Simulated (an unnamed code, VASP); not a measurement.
Given: the input of a run of VASP 6.6.1 on CuI.

The input POSCAR:

```
CuI
1.0
    0.0000000000      3.0315000000      3.0315000000
    3.0315000000      0.0000000000      3.0315000000
    3.0315000000      3.0315000000      0.0000000000
I Cu
1 1
Direct
    0.0000000000      0.0000000000      0.0000000000
    0.7500000000      0.7500000000      0.7500000000
```

INCAR.step1

```
PREC = Accurate
ENCUT = 520
EDIFF = 1E-5
ISMEAR = -1
SIGMA = 0.05
LREAL = False
LASPH = True
NELM = 100
ALGO = Normal
ISIF = 2
LWAVE = True
LCHARG = False
GGA = PE
NBANDS = 16
```

The input INCAR.step2:

```
PREC = Accurate
ENCUT = 520
EDIFF = 1E-6
ISMEAR = -1
SIGMA = 0.05
LREAL = False
LASPH = True
NELM = 100
ALGO = Normal
ISIF = 2
LWAVE = False
LCHARG = False
GGA = PE
LHFCALC = True
HFSCREEN = 0.2079
PRECFOCK = Normal
ISTART = 1
NBANDS = 16
```

Contents of KPOINTS:

```
Automatic mesh
0
Gamma
  6 6 6
```

Potentials or basis: VASP PAW PBE potentials, release 64 (I, Cu).

The run is started by

```sh
$ cat potpaw_PBE.64/I/POTCAR potpaw_PBE.64/Cu/POTCAR > POTCAR
$ cp INCAR.step1 INCAR
$ mpirun -np 1 vasp_std > vasp.out
$ cp INCAR.step2 INCAR
$ mpirun -np 1 vasp_std > vasp.out
```

Task: Translate it to the unnamed code. Potentials there: all-electron PAW datasets made for the crystal.

Result: As run (the cutoff follows the program's own potentials):

Contents of input.yaml:

```yaml
crystal:
  lattice:
    - [0.0, 3.0315, 3.0315]
    - [3.0315, 0.0, 3.0315]
    - [3.0315, 3.0315, 0.0]
  atoms:
    - { symbol: I, position: [0.0, 0.0, 0.0] }
    - { symbol: Cu, position: [0.75, 0.75, 0.75] }
kpoints:
  mp_grid: { grid: [6, 6, 6] }
scf:
  occupations: { method: fermi_dirac, width: 0.05 }
hamiltonian:
  xc: hse06
  pseudopotentials: { kind: all_electron, datasets: crystal }
output:
  forces: true
  stress: true
```

Potentials or basis: all-electron PAW datasets made for the crystal.

Command:

```console
$ dft run input.yaml --threads 1 --pin off --max-ram 3072MiB --backend cpu --events-out ev --progress --plain --runs-dir out
```

Both were run:

|  | VASP | unnamed code | unnamed code less VASP |
| --- | --- | --- | --- |
| gap on the k mesh at the Fermi level (eV) | 2.58 | 2.63 | +0.048 |
| least direct gap on the mesh (eV) | 2.58 | 2.63 | +0.048 |
| pressure (GPa) | 0.3 | 0.6 | +0.27 |

The unnamed code ran all-electron here, and VASP with PAW potentials.

Spin-orbit coupling is off throughout.

Time and hardware:

- unnamed code: 12 min of wall time on 1 thread of an AMD EPYC 7R43 (Zen 3), started by `dft run input.yaml --threads 1 --pin off --max-ram 3072MiB --backend cpu --events-out ev --progress --plain --runs-dir out`.

Each time is that of a single run on a shared host, so it is rough. A run may also have computed things that aren't shown. The unnamed code was a development build. These times show the scale of the cost.
